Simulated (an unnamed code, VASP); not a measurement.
## Two plane-wave programs on BaAg2As2

The input INCAR:

```
SYSTEM = BaAg2As2
  PREC = Accurate
  ENCUT = 600
  EDIFF = 1E-6
  ISMEAR = -1
  SIGMA = 0.1
  LREAL = .FALSE.
  LASPH = .TRUE.
  NELM = 100
  ALGO = Normal
  ISIF = 3
  LWAVE = .FALSE.
  LCHARG = .FALSE.
  GGA = CA
  IBRION = 2
  NSW = 80
  EDIFFG = -0.01
```

Contents of KPOINTS:

```
Automatic mesh
0
G
  8 8 8
  0 0 0
```

The input POSCAR:

```
BaAg2As2
1.0
   -2.3012500000      2.3012500000      5.4336000000
    2.3012500000     -2.3012500000      5.4336000000
    2.3012500000      2.3012500000     -5.4336000000
Ba Ag As
1 2 2
Direct
    0.0000000000      0.0000000000      0.0000000000
    0.7500000000      0.2500000000      0.5000000000
    0.2500000000      0.7500000000      0.5000000000
    0.3842000000      0.3842000000      0.0000000000
    0.6158000000      0.6158000000      0.0000000000
```

Input for the unnamed code:

```yaml
crystal:
  lattice:
    - [-2.30125, 2.30125, 5.4336]
    - [2.30125, -2.30125, 5.4336]
    - [2.30125, 2.30125, -5.4336]
  atoms:
    - { symbol: Ba, position: [0.0, 0.0, 0.0] }
    - { symbol: Ag, position: [0.75, 0.25, 0.5] }
    - { symbol: Ag, position: [0.25, 0.75, 0.5] }
    - { symbol: As, position: [0.3842, 0.3842, 0.0] }
    - { symbol: As, position: [0.6158, 0.6158, 0.0] }
  symmetry: { tolerance: 0.0003 }
hamiltonian:
  xc: lda
  pseudopotentials: { kind: paw, paw: { folder: soft_1 } }
basis:
  ecutwfc: 420
magnetization:
  spin_polarized: false
scf:
  occupations: { method: fermi_dirac, width: 0.1 }
kpoints:
  mp_grid: { grid: [8, 8, 8], shift: [0, 0, 0] }
output:
  forces: true
  stress: true
  eigenvalues: true
relax:
  max_steps: 60
  cell: {}
```

Alike in both runs: task relaxation of cell and atoms; functional LDA; k mesh 8 × 8 × 8; occupations fermi-dirac, width 0.1 eV; no spin polarisation.

|  | VASP | unnamed code |
| --- | --- | --- |
| version | VASP 6.6.1 | unnamed code |
| potentials or method | VASP PAW LDA potentials, release 64 (Ba_sv, Ag, As), cutoff 600 eV | PAW plane waves |
| valence electrons in the cell | 42 | 78 |

The unnamed code gave:

```
gap on the k mesh at the Fermi level, each at its own relaxed structure (eV) : none
relaxed volume (Å³/atom)                                                     : 21.80
relaxed cell length with the largest relative difference (Å)                 : 6.380
```

Question: Estimate VASP's values.

Answer: gap on the k mesh at the Fermi level, each at its own relaxed structure (eV): none; relaxed volume (Å³/atom): 21.99; relaxed cell length with the largest relative difference (Å): 6.391.

LDA's correlation is that of Perdew and Zunger in VASP and of Perdew and Wang (1992) in the unnamed code. A gap of «none» marks a metal or a gap that the smearing closes. VASP's potentials hold 42 valence electrons a cell and the unnamed code's 78, so a difference there can come from the potentials and not from the codes.

Spin-orbit coupling is off throughout.

Time and hardware:

|  | unnamed code | VASP |
| --- | --- | --- |
| wall time | 61 s | not given |
| run on | 2 threads | 1 core |
| processor | Arm Neoverse V1 | Intel Xeon 6975P-C (Granite Rapids) |
| launch command | `dft run input.yaml --threads 2 --pin off --max-ram 5632MiB --backend cpu --events-out ev --progress --plain --runs-dir out` | `mpirun -np 1 vasp_std > vasp.out` |

Each run was timed once on a shared host, so it is rough. The unnamed code's time covers its whole relaxation, of 6 steps. The unnamed code was a development build.
